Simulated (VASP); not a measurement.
# Ho4S in VASP: further runs, part 2 of 2

VASP 6.6.1. Earlier steps stand in the parts before.

### Step 3. Single point, PBE

This run uses another cell than the first one, of 28.21 Å³/atom.

Contents of INCAR:

```
SYSTEM = Ho4S
  ALGO = Normal
  EDIFF = 1E-6
  ENCUT = 500
  GGA = PE
  GGA_COMPAT = .False.
  ISIF = 2
  ISMEAR = 0
  LASPH = .True.
  LCHARG = .True.
  LELF = .True.
  LMAXMIX = 6
  LREAL = .False.
  LVHAR = .True.
  LWAVE = .False.
  NBANDS = 29
  NELM = 200
  PREC = Accurate
  SIGMA = 0.2
```

Contents of KPOINTS:

```
k-points
0
Gamma
  4 4 4
  0 0 0
```

Contents of POSCAR:

```
Ho4S
1.0
   -3.2790434275      3.2790434275      3.2790434275
    3.2790434275     -3.2790434275      3.2790434275
    3.2790434275      3.2790434275     -3.2790434275
Ho S
4 1
Direct
    0.0000000000      0.4990537519      0.0000000000
    0.5009462481      0.5009462481      0.5009462481
    0.0000000000      0.0000000000      0.4990537519
    0.4990537519      0.0000000000      0.0000000000
    0.0000000000      0.0000000000      0.0000000000
```

Potentials or basis: VASP PAW PBE potentials, release 64 (Ho_3, S), 4f in core.

Command:

```
$ cat potpaw_PBE.64/Ho_3/POTCAR potpaw_PBE.64/S/POTCAR > POTCAR
$ mpirun -np 1 vasp_std > vasp.out
```

OUTCAR:

```text
SYSTEM = Ho4S
   EDIFF = 1E-6
   ENCUT = 500
   GGA = PE
   ISIF = 2
   ISMEAR = 0
   LASPH = .True.
   LREAL = .False.
   NELM = 200
   PREC = Accurate

 ion  position               nearest neighbor table
   1  0.000  0.499  0.000-   5 2.83   5 2.85   2 3.28   4 3.28   4 3.28   3 3.28   3 3.28   2 3.28

   2  0.501  0.501  0.501-   5 2.83   5 2.85   4 3.28   1 3.28   3 3.28   3 3.28   4 3.28   1 3.28

   3  0.000  0.000  0.499-   5 2.83   5 2.85   2 3.28   2 3.28   4 3.28   1 3.28   1 3.28   4 3.28

   4  0.499  0.000  0.000-   5 2.83   5 2.85   2 3.28   1 3.28   1 3.28   3 3.28   3 3.28   2 3.28

   5  0.000  0.000  0.000-   1 2.83   2 2.83   3 2.83   4 2.83   2 2.85   3 2.85   1 2.85   4 2.85

  LATTYP: Found a body centered cubic cell.
 ALAT       =     6.5580868550

  Lattice vectors:

 A1 = (  -3.2790434275,   3.2790434275,   3.2790434275)
 A2 = (   3.2790434275,  -3.2790434275,   3.2790434275)
 A3 = (   3.2790434275,   3.2790434275,  -3.2790434275)

Analysis of symmetry for initial positions (statically):
=====================================================================
[... 163 lines left out ...]

 val. band max:        3.5892618501   @ k =   0.5000   0.5000   0.5000
 cond. band min:       3.7180458988   @ k =   0.5000   0.5000   0.5000
 fundamental gap:      0.1287840486
 Fermi energy:         3.5970468707

 k-point     1 :       0.0000    0.0000    0.0000
  band No.  band energies     occupation
      1     -20.9924      2.00000
      2     -20.9924      2.00000
      3     -20.9924      2.00000
      4     -20.8686      2.00000
      5     -20.8686      2.00000
      6     -20.8686      2.00000
[... 245 lines left out ...]
     28       6.6354      0.00000
     29       6.6582      0.00000

------------------------ aborting loop because EDIFF is reached ----------------------------------------

  FORCE on cell =-STRESS in cart. coord.  units (eV):
  Direction    XX          YY          ZZ          XY          YZ          ZX
  --------------------------------------------------------------------------------------
  -------------------------------------------------------------------------------------
  Total        0.1651930      0.1651930      0.1651930      0.0000000      0.0000000     -0.0000000
  in kB        1.8767248      1.8767248      1.8767248      0.0000000      0.0000000     -0.0000000
  external PRESSURE =       1.8767248 kB  Pullay stress =       0.0000000 kB

 VOLUME and BASIS-vectors are now :
 -----------------------------------------------------------------------------
  energy-cutoff  :      500.00
  volume of cell :      141.03
      direct lattice vectors                 reciprocal lattice vectors
    -3.279043427  3.279043427  3.279043427     0.000000000  0.152483494  0.152483494
     3.279043427 -3.279043427  3.279043427     0.152483494  0.000000000  0.152483494
     3.279043427  3.279043427 -3.279043427     0.152483494  0.152483494  0.000000000

 POSITION                                       TOTAL-FORCE (eV/Angst)
 -----------------------------------------------------------------------------------
      1.63642     -1.63642      1.63642         0.011857     -0.011857      0.011857
      1.64262      1.64262      1.64262        -0.011857     -0.011857     -0.011857
      1.63642      1.63642     -1.63642         0.011857      0.011857     -0.011857
     -1.63642      1.63642      1.63642        -0.011857      0.011857      0.011857
      0.00000      0.00000      0.00000        -0.000000      0.000000     -0.000000
 -----------------------------------------------------------------------------------
    total drift:                                0.000000      0.000000      0.000000

  FREE ENERGIE OF THE ION-ELECTRON SYSTEM (eV)
  ---------------------------------------------------
  free  energy   TOTEN  =       -23.3107257033 eV

  energy  without entropy=      -23.1839519462  energy(sigma->0) =      -23.24733882
```

OSZICAR:

```text
N       E                     dE             d eps       ncg     rms          rms(c)
DAV:   1     0.316301013800E+03    0.31630E+03   -0.17049E+04   536   0.130E+03
DAV:   2     0.130242951596E+02   -0.30328E+03   -0.29752E+03   696   0.665E+02
DAV:   3    -0.201632973405E+02   -0.33188E+02   -0.31411E+02   784   0.152E+02
DAV:   4    -0.231225469035E+02   -0.29592E+01   -0.27087E+01   800   0.330E+01
DAV:   5    -0.233515941283E+02   -0.22905E+00   -0.22240E+00   800   0.103E+01    0.311E+01
DAV:   6    -0.232742722078E+02    0.77322E-01   -0.47267E-01   832   0.418E+00    0.191E+01
DAV:   7    -0.233198136930E+02   -0.45541E-01   -0.26542E-01   744   0.358E+00    0.850E-01
DAV:   8    -0.233104939676E+02    0.93197E-02   -0.62953E-02   792   0.131E+00    0.356E-01
DAV:   9    -0.233107149198E+02   -0.22095E-03   -0.51863E-03   768   0.411E-01    0.121E-01
DAV:  10    -0.233107292286E+02   -0.14309E-04   -0.26558E-04   800   0.134E-01    0.285E-02
DAV:  11    -0.233107270283E+02    0.22002E-05   -0.48338E-05   816   0.429E-02    0.139E-02
DAV:  12    -0.233107257259E+02    0.13024E-05   -0.65718E-06   664   0.207E-02    0.296E-03
DAV:  13    -0.233107257033E+02    0.22663E-07   -0.26753E-07   424   0.744E-03
   1 F= -.23310726E+02 E0= -.23247339E+02  d E =-.126774E+00
```

Run time: 61 s. Hardware: 1 thread of Intel Xeon Platinum 8175M at 2.50GHz (Skylake/Cascade Lake), shared host; peak memory 0.25 GiB.

What came out:

```yaml
Free_energy: -23.3107 eV
Pressure: 0.2 GPa
Largest_force: 0.021 eV/Å
Band_gap_on_the_k_mesh: zero (bands 21 and 22 overlap by 0.99 eV)
```

Forces on the atoms (eV/Å):
```
Ho   0.012 -0.012  0.012
Ho  -0.012 -0.012 -0.012
Ho   0.012  0.012 -0.012
Ho  -0.012  0.012  0.012
S    0.000  0.000  0.000
```

Caveat: spin-orbit coupling is left out, which moves the levels of the heavy elements; the 4f electrons are frozen in the core, so they carry no moment and show no levels; the run has no spin polarisation. Spin polarisation is off, so any magnetic state and its effect on volume and gap are missing.

The gap in the log of VASP goes by the Fermi energy; the results here count the filled bands.